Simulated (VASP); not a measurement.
Wanted: the native input for a VASP 6.6.1 run.

```
Task                   : single point
Functional             : PBE
Potentials or basis    : VASP PAW PBE potentials, release 64 (Sn_d, S, Te)
Cutoff                 : 520 eV
k mesh                 : 6 × 6 × 1
Occupations            : fermi-dirac, width 0.02 eV
Spin                   : no spin polarisation
Dipole correction      : yes
Further INCAR settings : ALGO = Normal; EDIFF = 1e-06; NBANDS = 20
```

The structure of SnTeS lies in POSCAR:

```
SnTeS
1.0
    3.6571933888      0.0000000000      0.0000000000
   -1.8285966944      3.1672223813      0.0000000000
    0.0000000000      0.0000000000     31.9115321467
Sn S Te
1 1 1
Direct
    0.3333333333      0.6666666667      0.2908480568
    0.6666666667      0.3333333333      0.3383760047
    0.6666666667      0.3333333333      0.2168650538
```

These files were run (other wordings do the same):

INCAR

```
PREC = Accurate ; ENCUT = 520
EDIFF = 1E-6 ; ISMEAR = -1
SIGMA = 0.02 ; LREAL = False
LASPH = True ; NELM = 60
ALGO = Normal ; ISIF = 2
LWAVE = False ; LCHARG = True
LDIPOL = True ; IDIPOL = 3
DIPOL = 0.5 0.5 0.282 ; GGA = PE
LELF = True ; LVHAR = True
LVACPOTAV = True ; NBANDS = 20
```

KPOINTS

```
regular mesh
0
Gamma
  6 6 1
```

Potentials or basis: VASP PAW PBE potentials, release 64 (Sn_d, S, Te).

Launch:

```bash
$ cat potpaw_PBE.64/Sn_d/POTCAR potpaw_PBE.64/S/POTCAR potpaw_PBE.64/Te/POTCAR > POTCAR
$ mpirun -np 1 vasp_std > vasp.out
```

Results of the run:

```
Largest force          : 0.406 eV/Å
Band gap on the k mesh : zero (band 13 reaches -1.34 eV, above the bottom of band 14 at -3.11 eV)
```

Caveat: spin-orbit coupling is left out, which moves the levels of the heavy elements.

Run time: 48 s on 1 thread of AMD EPYC 9R45 96-Core Processor (Zen 5), with other jobs on the host, peak memory 0.45 GiB.
